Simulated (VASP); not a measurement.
# Te2Mo: single point with r2SCAN

The system is Te2Mo, a slab with vacuum.

```
Te Mo
1.0
     3.56841   -0.01217   -0.05785
    -1.79475    3.11096    0.02507
    -0.28476   -0.02191   17.56775
Te Mo
2 1
Direct
  0.34853 0.70942 0.89499
  0.21653 0.59031 0.08697
  0.10161 0.03361 0.01803
```

This cell differs from its parent crystal: atoms moved at random and the cell strained at random.

```
Program                : VASP 6.6.1
Task                   : single point
Functional             : r2SCAN
Potentials or basis    : VASP PAW PBE potentials, release 64 (Te, Mo_sv)
Cutoff                 : 520 eV
k mesh                 : 12 × 12 × 2
Occupations            : gaussian, width 0.05 eV
Spin                   : no spin polarisation
Dipole correction      : no
Further INCAR settings : ALGO = Normal; EDIFF = 1e-06; NBANDS = 20
```

The largest force is 12.737 eV/Å and the band gap on the k mesh is zero (bands 13 and 14 overlap by 1.23 eV).

Forces in eV/Å, atoms in the order of the input:
```
Te    0.709   0.142   0.699
Te    3.901   1.419  11.072
Mo   -4.610  -1.561 -11.771
```

Levels at points of the mesh, in eV from the Fermi level:
| k point | band 10 | band 11 | band 12 | band 13 | band 14 | band 15 | band 16 | band 17 |
| --- | --- | --- | --- | --- | --- | --- | --- | --- |
| (0.00, 0.00, 0.00) | -2.65 | -2.09 | -0.71 | 0.77 | 1.14 | 1.73 | 2.13 | 3.81 |
| (0.50, 0.00, 0.00) | -4.80 | -2.44 | -0.85 | 0.35 | 0.58 | 1.89 | 2.22 | 3.62 |
| (0.00, 0.50, 0.00) | -3.01 | -2.41 | -1.73 | -0.75 | 0.33 | 1.02 | 1.27 | 2.91 |
| (0.50, 0.50, 0.00) | -3.18 | -2.34 | -1.80 | -0.74 | 0.20 | 1.01 | 1.80 | 2.94 |
| (0.00, 0.00, 0.50) | -2.65 | -2.09 | -0.71 | 0.77 | 1.14 | 1.73 | 2.13 | 3.99 |
| (0.50, 0.00, 0.50) | -4.80 | -2.44 | -0.85 | 0.35 | 0.58 | 1.89 | 2.22 | 3.62 |
| (0.00, 0.50, 0.50) | -3.01 | -2.41 | -1.73 | -0.75 | 0.33 | 1.02 | 1.27 | 2.91 |
| (0.50, 0.50, 0.50) | -3.18 | -2.34 | -1.80 | -0.74 | 0.20 | 1.01 | 1.80 | 2.94 |

It took 93 min on 1 thread of Intel Xeon 8259CL, on a shared host, peak memory 0.75 GiB.

Caveat: the cell differs from its parent crystal (atoms moved at random and the cell strained at random); there is no dipole correction, which matters where the two faces differ; the PAW data sets were made with another functional, which shifts forces and pressure a little; spin-orbit coupling is left out, which moves the levels of the heavy elements.
